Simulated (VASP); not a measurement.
# LiGa12O18 (a cell with a defect) in VASP: further runs

The runs below take LiGa12O18 (a cell with a defect) through single point, with PBE.

Program: VASP 6.6.1. These are calculated values, not measurements. Logs are shortened: lines on timing, memory, paths and dates and some standing lists are left out, and cuts for length are marked.

### Step 1. The cell of the first run

The cell holds a defect, 31 atoms: a = 9.250 Å, b = 5.877 Å, c = 6.416 Å, α = 103.29°, β = 103.90°, γ = 90.00°.

### Step 2. Single point, PBE

Contents of INCAR:

```
SYSTEM = LiGa12O18
  PREC = Accurate
  ENCUT = 520
  EDIFF = 1E-7
  ISMEAR = -1
  SIGMA = 0.01
  LREAL = Auto
  LASPH = .TRUE.
  NELM = 80
  ALGO = Normal
  ISIF = 2
  LWAVE = .FALSE.
  LCHARG = .FALSE.
  GGA = PE
  NBANDS = 154
  NELECT = 266.0
```

Contents of KPOINTS:

```
Automatic mesh
0
Gamma
  1 1 1
  0.25 0.25 0.25
```

Contents of POSCAR:

```
LiGa12O18
1.0
    0.0000000000      9.2496621800      0.0000000000
   -1.3977182400      0.0000000000      5.7085775500
    6.2279771500     -1.5416103600      0.0067278600
Ga O Li
12 18 1
Direct
    0.1165743516      0.6589344666      0.6820143396
    0.2268131596      0.3051330284      0.3153222872
    0.3054813657      0.1975428611      0.8215476931
    0.0282579788      0.7757219907      0.1451960651
    0.4436577714      0.6851596807      0.6768613759
    0.5540757137      0.3043971000      0.3154864463
    0.6304442205      0.2034543505      0.8102222817
    0.3672555515      0.7862970928      0.1807511109
    0.7715200851      0.6855288331      0.6782979533
    0.8802046479      0.3308232383      0.3107806319
    0.9717658997      0.2096013548      0.8566485567
    0.6937362194      0.7921093041      0.1710216009
    0.1753293176      0.7286501519     -0.0001336537
    0.1704743320      0.2578683913      0.9967940159
    0.2737689517      0.4225461406      0.6445716404
    0.0497153365      0.5703819320      0.3425321222
    0.0495730955      0.1005757866      0.2864688756
    0.2699172394      0.8859471990      0.6630205057
    0.4997270211      0.7377256823      0.0005546973
    0.4990744701      0.2517948139      0.9921101275
    0.6078129842      0.4339204562      0.6463311344
    0.3910431280      0.5563453313      0.3461029104
    0.3916118167      0.0994761803      0.3279661473
    0.6068320713      0.8899071840      0.6654162986
    0.8297641369      0.7302568951     -0.0034360463
    0.8215879149      0.2600493606      0.9934894727
    0.9523260861      0.4072114033      0.6491105713
    0.7256268119      0.5674278165      0.3491906211
    0.7275144764      0.1034313317      0.3292609799
    0.9484805977      0.8860586379      0.6994128615
    1.0007823275      1.0153353208      0.5042587058
```

Potentials or basis: VASP PAW PBE potentials, release 64 (Ga_d, O, Li_sv).

The run is started by

```sh
> cat potpaw_PBE.64/Ga_d/POTCAR potpaw_PBE.64/O/POTCAR potpaw_PBE.64/Li_sv/POTCAR > POTCAR
> mpirun -np 1 vasp_std > vasp.out
```

OUTCAR:

```text
SYSTEM = LiGa12O18
   PREC = Accurate
   ENCUT = 520
   EDIFF = 1E-7
   ISMEAR = -1
   LREAL = Auto
   LASPH = .TRUE.
   NELM = 80
   ISIF = 2
   GGA = PE
   NELECT = 266.0

 ion  position               nearest neighbor table
   1  0.117  0.659  0.682-  13 1.92  18 1.99  15 2.03  30 2.06  16 2.06  27 2.06  31 2.71
   2  0.227  0.305  0.315-  14 1.94  23 1.94  17 1.98  15 2.00  22 2.06  16 2.27
   3  0.305  0.198  0.822-  20 1.84  14 1.85  18 1.87  15 1.91
   4  0.028  0.776  0.145-  13 1.81  25 1.84  17 1.90  16 1.92  31 2.48
   5  0.444  0.685  0.677-  24 1.96  19 1.97  18 1.99  22 2.02  21 2.13  15 2.14
   6  0.554  0.304  0.315-  23 1.95  20 1.96  29 1.99  21 2.02  22 2.12  28 2.15
   7  0.630  0.203  0.810-  24 1.85  26 1.85  20 1.86  21 1.88
   8  0.367  0.786  0.181-  23 1.85  13 1.86  19 1.86  22 1.88
   9  0.772  0.686  0.678-  25 1.94  24 1.94  30 1.98  28 2.00  21 2.06  27 2.35
  10  0.880  0.331  0.311-  26 1.92  29 1.99  28 2.01  16 2.05  27 2.05  17 2.08  31 2.57
  11  0.972  0.210  0.857-  26 1.80  14 1.83  30 1.92  27 1.94  31 2.36
  12  0.694  0.792  0.171-  19 1.85  25 1.86  29 1.86  28 1.92
  13  0.175  0.729  1.000-   4 1.81   8 1.86   1 1.92
  14  0.170  0.258  0.997-  11 1.83   3 1.85   2 1.94
  15  0.274  0.423  0.645-   3 1.91   2 2.00   1 2.03   5 2.14
  16  0.050  0.570  0.343-   4 1.92  10 2.05   1 2.06   2 2.27
  17  0.050  0.101  0.286-  31 1.74   4 1.90   2 1.98  10 2.08
  18  0.270  0.886  0.663-   3 1.87   5 1.99   1 1.99
  19  0.500  0.738  0.001-  12 1.85   8 1.86   5 1.97
  20  0.499  0.252  0.992-   3 1.84   7 1.86   6 1.96
  21  0.608  0.434  0.646-   7 1.88   6 2.02   9 2.06   5 2.13
  22  0.391  0.556  0.346-   8 1.88   5 2.02   2 2.06   6 2.12
  23  0.392  0.099  0.328-   8 1.85   2 1.94   6 1.95
  24  0.607  0.890  0.665-   7 1.85   9 1.94   5 1.96
  25  0.830  0.730  0.997-   4 1.84  12 1.86   9 1.94
  26  0.822  0.260  0.993-  11 1.80   7 1.85  10 1.92
  27  0.952  0.407  0.649-  11 1.94  10 2.05   1 2.06   9 2.35
  28  0.726  0.567  0.349-  12 1.92   9 2.00  10 2.01   6 2.15
  29  0.728  0.103  0.329-  12 1.86  10 1.99   6 1.99
  30  0.948  0.886  0.699-  31 1.76  11 1.92   9 1.98   1 2.06
  31  0.001  0.015  0.504-  17 1.74  30 1.76  11 2.36   4 2.48  10 2.57   1 2.71

  LATTYP: Found a triclinic cell.
 ALAT       =     5.8771994966
 B/A-ratio  =     1.6412011407
 C/A-ratio  =     2.7541529852
 COS(alpha) =     0.0064926560
 COS(beta)  =     0.5439765005
 COS(gamma) =     0.7621873503

  Lattice vectors:

 A1 = (   1.3977182400,   0.0000000000,  -5.7085775500)
 A2 = (   7.6256953900,  -1.5416103600,  -5.7018496900)
 A3 = (  -9.6605178200,  -6.1664414600, -11.4306108200)

Analysis of symmetry for initial positions (statically):
=====================================================================
 Subroutine PRICEL returns:
 Original cell was already a primitive cell.

 Routine SETGRP: Setting up the symmetry group for a
 triclinic supercell.

 Subroutine GETGRP returns: Found  1 space group operations
 (whereof  1 operations were pure point group operations)
 out of a pool of  2 trial point group operations.

The static configuration has the point symmetry C_1 .

Analysis of symmetry for dynamics (positions and initial velocities):
=====================================================================
 Subroutine PRICEL returns:
 Original cell was already a primitive cell.

 Routine SETGRP: Setting up the symmetry group for a
 triclinic supercell.

 Subroutine GETGRP returns: Found  1 space group operations
 (whereof  1 operations were pure point group operations)
 out of a pool of  2 trial point group operations.

The dynamic configuration has the point symmetry C_1 .

 Subroutine INISYM returns: Found  1 space group operations
 (whereof  1 operations are pure point group operations),
 and found     1 'primitive' translations

----------------------------------------------------------------------------------------

                                     Primitive cell

  volume of cell :     328.9392

[... 41 lines left out ...]
   TEBEG  =    0.0;   TEEND  =   0.0 temperature during run
   PSTRESS=    0.0 pullay stress
   NELECT =     266.0000    total number of electrons
   NUPDOWN=      -1.0000    fix difference up-down
   EMIN   =  10.00;   EMAX   =-10.00  energy-range for DOS
   EFERMI =   0.00;   METHOD = LEGACY
   ISMEAR =    -1;   SIGMA  =   0.01  broadening in eV -4-tet -1-fermi 0-gaus
   EFERMI_NEDOS =   21; number of points for ismear=-14 and -15
   IALGO  =     38    algorithm
   IMIX   =      4    mixing-type and parameters
     AMIX     =   0.40;   BMIX     =  1.00
     AMIX_MAG =   1.60;   BMIX_MAG =  1.00
  volume/ion in A,a.u.               =      10.61        71.61
  Fermi-wavevector in a.u.,A,eV,Ry     =   1.525212  2.882232 31.650840  2.326271
  Thomas-Fermi vector in A             =   2.633413
   LORBIT       =      0    0 simple, 1 ext, 2 COOP (PROOUT), +10 PAW based schemes
   GGA     = PE    functional components
   LHFCALC =     F    Hartree Fock is set to
   AEXX    =    0.0000 exact exchange contribution
   IVDW    =     0    specifies the selected vdW correction
   LEPSILON=     F    determine dielectric tensor
   LRPA    =     F    only Hartree local field effects (RPA)
 non-spin polarized calculation
  energy-cutoff  :      520.00
  volume of cell :      328.94
 maximum number of plane-waves:      8866
 NGX is ok and might be reduce to    70

 number of electron     266.0000038 magnetization

 Free energy of the ion-electron system (eV)
  ---------------------------------------------------
  ext. energy  EPLUGINS =         0.00000000
  ---------------------------------------------------
  free energy    TOTEN  =      -187.22028331 eV

  energy without entropy =     -187.22028331  energy(sigma->0) =     -187.22028331

 E-fermi :   3.9139     XC(G=0): -11.4250

 val. band max:        3.5434961879   @ k =   0.2500   0.2500   0.2500
 cond. band min:       7.6871437628   @ k =   0.2500   0.2500   0.2500
 fundamental gap:      4.1436475749
 Fermi energy:         3.9139300393

 k-point     1 :       0.2500    0.2500    0.2500
  band No.  band energies     occupation
      1     -39.8867      2.00000
      2     -14.7276      2.00000
      3     -14.5600      2.00000
      4     -14.4286      2.00000
      5     -14.1428      2.00000
      6     -14.0767      2.00000
[... 137 lines left out ...]
    144      10.4816      0.00000
    145      11.1785      0.00000
 [bands above 145 left out]

------------------------ aborting loop because EDIFF is reached ----------------------------------------

  FORCE on cell =-STRESS in cart. coord.  units (eV):
  Direction    XX          YY          ZZ          XY          YZ          ZX
  --------------------------------------------------------------------------------------
  -------------------------------------------------------------------------------------
  Total        2.7317504     -1.9497159     -7.8140169     -2.2048509     -0.0384550      2.6141091
  in kB       13.3056460     -9.4965592    -38.0600439    -10.7392553     -0.1873042     12.7326455
  external PRESSURE =     -11.4169857 kB  Pullay stress =       0.0000000 kB

 VOLUME and BASIS-vectors are now :
 -----------------------------------------------------------------------------
  energy-cutoff  :      520.00
  volume of cell :      328.94
      direct lattice vectors                 reciprocal lattice vectors
     0.000000000  9.249662180  0.000000000     0.026753887  0.108112056  0.006550563
    -1.397718240  0.000000000  5.708577550    -0.000189185  0.000000000  0.175128666
     6.227977150 -1.541610360  0.006727860     0.160523321  0.000000000  0.039303377

 POSITION                                       TOTAL-FORCE (eV/Angst)
 -----------------------------------------------------------------------------------
      3.32657      0.02687      3.76617         0.014131     -0.013183      0.007254
      1.53733      1.61184      1.74400        -0.021539     -0.025045     -0.001313
      4.84047      1.55909      1.13322         0.001331      0.001968      0.007933
     -0.17996      0.03754      4.42925        -0.015468     -0.008460     -0.024828
      3.25782      3.06023      3.91584         0.010329     -0.004455     -0.001368
      1.53938      4.63866      1.73980        -0.005011      0.008118      0.001782
[... 23 lines left out ...]
      3.11747      7.69490      5.06284         0.016306     -0.017922     -0.024240
      3.11908     -0.77013      0.09094         0.015318     -0.007098      0.007719
 -----------------------------------------------------------------------------------
    total drift:                                0.009090      0.022628      0.013889

  FREE ENERGIE OF THE ION-ELECTRON SYSTEM (eV)
  ---------------------------------------------------
  free  energy   TOTEN  =      -187.2202833057 eV

  energy  without entropy=     -187.2202833057  energy(sigma->0) =     -187.22028331
```

It took 3.2 min on 1 thread of Oxide Virtual Turin-like, shared host; peak memory 0.35 GiB.

What came out:

| Property | Result |
| --- | --- |
| Free energy | -187.2203 eV |
| Largest force | 0.050 eV/Å |

Forces on the atoms (eV/Å):
```
Ga   0.014 -0.013  0.007
Ga  -0.022 -0.025 -0.001
Ga   0.001  0.002  0.008
Ga  -0.015 -0.008 -0.025
Ga   0.010 -0.004 -0.001
Ga  -0.005  0.008  0.002
Ga  -0.005  0.014  0.018
Ga   0.017 -0.008 -0.020
Ga   0.019  0.024  0.019
Ga  -0.035  0.011 -0.017
Ga  -0.013 -0.046  0.013
Ga  -0.011  0.021 -0.012
O   -0.004 -0.012  0.000
O    0.022  0.003  0.010
O    0.021  0.005 -0.004
O   -0.015  0.022 -0.004
O   -0.014  0.019  0.021
O   -0.023 -0.004  0.012
O   -0.025  0.010 -0.012
O    0.013  0.000  0.010
O    0.031  0.001 -0.015
O   -0.029  0.000  0.004
O    0.012 -0.006 -0.002
O   -0.013  0.005  0.016
O    0.003 -0.007 -0.006
O    0.002  0.019 -0.004
O    0.013 -0.019 -0.002
O   -0.013  0.003 -0.002
O    0.032  0.012  0.006
O    0.016 -0.018 -0.024
Li   0.015 -0.007  0.008
```

Caveat: the k points lie up to 1.10 Å⁻¹ apart, too coarse for converged energies, forces and pressures; the cell carries a net charge on a neutralising background, which shifts energy and pressure; the cell is charged against a uniform background, so pressure and absolute levels hang on convention; the cutoff is under 1.25 times the usual one of these potentials, so pressure, stress and relaxed cells hold a basis-set (Pulay) error.

### Step 3. Single point, PBE

Contents of INCAR:

```
  ALGO = Normal
  EDIFF = 1E-6
  ENCUT = 520
  GGA = PE
  ISIF = 2
  ISMEAR = -1
  LASPH = True
  LCHARG = True
  LELF = True
  LREAL = Auto
  LVHAR = True
  LWAVE = False
  NBANDS = 154
  NELECT = 266.0
  NELM = 60
  PREC = Accurate
  SIGMA = 0.01
```

KPOINTS is that of step 2.

Contents of POSCAR:

```
LiGa12O18
1.0
    0.0000000000      9.2496621800      0.0000000000
   -1.3977182400      0.0000000000      5.7085775500
    6.2279771500     -1.5416103600      0.0067278600
Ga O Li
12 18 1
Direct
    0.1161901180      0.6519203289      0.6846524693
    0.2250484736      0.3070267479      0.3131753439
    0.3078566220      0.1993131712      0.8263111008
    0.0262372335      0.7727488718      0.1449403508
    0.4440750829      0.6842543450      0.6768879650
    0.5545435088      0.3040410948      0.3165690458
    0.6317337085      0.2031248175      0.8108413279
    0.3673338906      0.7871651161      0.1811705492
    0.7723516338      0.6856327370      0.6756011272
    0.8811079480      0.3206760304      0.3128798790
    0.9690882392      0.2062236806      0.8488771671
    0.6947088621      0.7907565344      0.1722687489
    0.1747983238      0.7287050121      0.0011782778
    0.1684357133      0.2561021019      0.9941185444
    0.2740809409      0.4218135270      0.6457877676
    0.0519999452      0.5667390933      0.3425955999
    0.0488572096      0.0981476523      0.2887270972
    0.2662752621      0.8883596798      0.6617075543
    0.4995417877      0.7377217857      0.0002937063
    0.5004575870      0.2519368391      0.9930373164
    0.6077880299      0.4335214620      0.6467308338
    0.3906036207      0.5569864714      0.3464004601
    0.3901230716      0.1006349530      0.3266367651
    0.6065421690      0.8895284702      0.6648094667
    0.8290647014      0.7302362157     -0.0056581007
    0.8228774500      0.2582464279      0.9938136563
    0.9509987937      0.4109916626      0.6500167624
    0.7260217361      0.5647204045      0.3480716062
    0.7244966885      0.1025851258      0.3278685924
    0.9484831364      0.8859754304      0.6910887621
    1.0488525016      1.0003122354      0.5260261202
```

Potentials or basis: VASP PAW PBE potentials, release 64 (Ga_d, O, Li_sv).

The run is started by

```sh
> cat potpaw_PBE.64/Ga_d/POTCAR potpaw_PBE.64/O/POTCAR potpaw_PBE.64/Li_sv/POTCAR > POTCAR
> mpirun -np 1 vasp_std > vasp.out
```

It took 3.4 min on 1 thread of Oxide Virtual Turin-like, shared host; peak memory 0.36 GiB.

It converged, with:

```yaml
Free_energy: -187.3823 eV
Largest_force: 0.532 eV/Å
```

Forces in eV/Å, atoms in the order of the input:
```
Ga   0.041 -0.033 -0.031
Ga  -0.044 -0.049  0.018
Ga   0.027  0.004  0.021
Ga  -0.022 -0.042 -0.029
Ga   0.010 -0.023  0.019
Ga  -0.008 -0.008  0.007
Ga   0.002  0.013  0.018
Ga   0.009 -0.021  0.002
Ga  -0.010  0.023  0.033
Ga  -0.004  0.000 -0.075
Ga  -0.061 -0.058 -0.005
Ga  -0.006  0.002 -0.003
O    0.002 -0.031  0.013
O   -0.006 -0.033  0.004
O    0.018 -0.009 -0.004
O   -0.010  0.027 -0.011
O   -0.002 -0.008  0.009
O   -0.042 -0.039  0.029
O   -0.028 -0.004  0.001
O    0.019  0.004  0.022
O    0.025 -0.018  0.000
O   -0.025 -0.017  0.011
O   -0.001 -0.036  0.017
O   -0.025 -0.011  0.020
O   -0.020 -0.021  0.003
O    0.005  0.008 -0.003
O    0.009 -0.049  0.034
O   -0.022 -0.005 -0.013
O    0.013 -0.031 -0.001
O   -0.057 -0.014 -0.012
Li   0.211  0.479 -0.093
```

Levels at points of the mesh, in eV from the Fermi level:
```csv
k point,band 130,band 131,band 132,band 133,band 134,band 135,band 136,band 137
"(0.25, 0.25, 0.25)",-0.69,-0.57,-0.48,-0.31,3.84,4.53,5.13,5.44
```

Caveat: the k points lie up to 1.10 Å⁻¹ apart, too coarse for converged energies, forces and pressures; the cell carries a net charge on a neutralising background, which shifts energy and pressure; the cell is charged against a uniform background, so pressure and absolute levels hang on convention; the cutoff is under 1.25 times the usual one of these potentials, so pressure, stress and relaxed cells hold a basis-set (Pulay) error.

### Step 4. Single point, PBE

Contents of INCAR:

```
PREC     = Accurate       # precision mode
ENCUT    = 520            # plane-wave cutoff, eV
EDIFF    = 1E-6           # SCF threshold, eV
ISMEAR   = -1             # smearing method
SIGMA    = 0.01           # smearing width, eV
LREAL    = Auto         
LASPH    = True           # aspherical terms in the spheres
NELM     = 60             # most SCF steps
ALGO     = Normal         # electronic algorithm
ISIF     = 2              # what is computed and relaxed
LWAVE    = False          # write WAVECAR
LCHARG   = False          # write CHGCAR
GGA      = PE             # functional
NELECT   = 266.0        
NBANDS   = 154            # bands
```

KPOINTS is that of step 3.

Contents of POSCAR:

```
LiGa12O18
1.0
    0.0000000000      9.2496621800      0.0000000000
   -1.3977182400      0.0000000000      5.7085775500
    6.2279771500     -1.5416103600      0.0067278600
Ga O Li
12 18 1
Direct
    0.1164448065      0.6437487942      0.6895335882
    0.2210797249      0.3109956959      0.3113846294
    0.3116630307      0.2016023844      0.8355040818
    0.0222112732      0.7708261451      0.1473237202
    0.4464234322      0.6835319066      0.6785371737
    0.5541857555      0.3051485090      0.3186856003
    0.6344326128      0.2029463259      0.8121691297
    0.3654912415      0.7894830524      0.1815987495
    0.7754361702      0.6858370191      0.6708210083
    0.8816057847      0.3104296372      0.3120371381
    0.9671577319      0.2007514113      0.8332515975
    0.6937962877      0.7891917129      0.1719573830
    0.1716401443      0.7297039455      0.0042269767
    0.1651761755      0.2535034288      0.9908079651
    0.2730752487      0.4182506752      0.6488817316
    0.0558703601      0.5625152900      0.3436224684
    0.0491718207      0.0948857746      0.2993815701
    0.2727317719      0.8868997756      0.6724058057
    0.4984717620      0.7382465561      0.0015285344
    0.5042241061      0.2548276869      0.9962138840
    0.6072800530      0.4336060718      0.6474738135
    0.3890427297      0.5589757075      0.3470382903
    0.3866379057      0.1039343627      0.3230790522
    0.6084245112      0.8895513224      0.6637015534
    0.8273801813      0.7331349229     -0.0087044227
    0.8269714083      0.2542380818      0.9917260541
    0.9447886250      0.4191656011      0.6497845623
    0.7260771623      0.5612552581      0.3445127784
    0.7224375363      0.1011493498      0.3277554240
    0.9520956216      0.8851850358      0.6757835119
    1.0889734360      0.9791619951      0.5356557194
```

The run is started by

```sh
> cat potpaw_PBE.64/Ga_d/POTCAR potpaw_PBE.64/O/POTCAR potpaw_PBE.64/Li_sv/POTCAR > POTCAR
> mpirun -np 1 vasp_std > vasp.out
```

It took 3.5 min on 1 thread of Oxide Virtual Turin-like, shared host; peak memory 0.35 GiB.

It converged, with:

| Item | Value |
| --- | --- |
| Free energy | -187.5411 eV |
| Largest force | 0.032 eV/Å |

Forces on the atoms (eV/Å):
```
Ga   0.011 -0.006  0.024
Ga  -0.013 -0.003 -0.001
Ga   0.004  0.001  0.001
Ga  -0.029  0.003 -0.013
Ga   0.009  0.002  0.008
Ga  -0.016 -0.001  0.005
Ga   0.001  0.004  0.002
Ga   0.008 -0.006 -0.005
Ga   0.009  0.005  0.004
Ga  -0.017  0.000 -0.001
Ga   0.015 -0.016 -0.003
Ga  -0.001  0.009 -0.003
O   -0.002  0.013 -0.006
O    0.001  0.006  0.017
O    0.003  0.014 -0.001
O    0.005 -0.002  0.003
O   -0.013 -0.001  0.004
O   -0.009  0.015 -0.019
O   -0.012  0.001 -0.004
O    0.011  0.002  0.008
O    0.008 -0.004  0.003
O   -0.006  0.004 -0.002
O    0.010 -0.001 -0.014
O   -0.020 -0.001  0.009
O    0.002 -0.010 -0.005
O    0.008 -0.003  0.008
O    0.006 -0.012  0.011
O   -0.009 -0.001 -0.002
O    0.023  0.000 -0.016
O   -0.010 -0.010 -0.023
Li   0.021 -0.005  0.010
```

Levels at points of the mesh, in eV from the Fermi level:
```
           k point  band 131  band 132  band 133  band 134  band 135  band 136
(0.25, 0.25, 0.25)     -0.57     -0.46     -0.28      3.87      4.58      5.16
```

Caveat: the k points lie up to 1.10 Å⁻¹ apart, too coarse for converged energies, forces and pressures; the cell carries a net charge on a neutralising background, which shifts energy and pressure; the cell is charged against a uniform background, so pressure and absolute levels hang on convention; the cutoff is under 1.25 times the usual one of these potentials, so pressure, stress and relaxed cells hold a basis-set (Pulay) error.
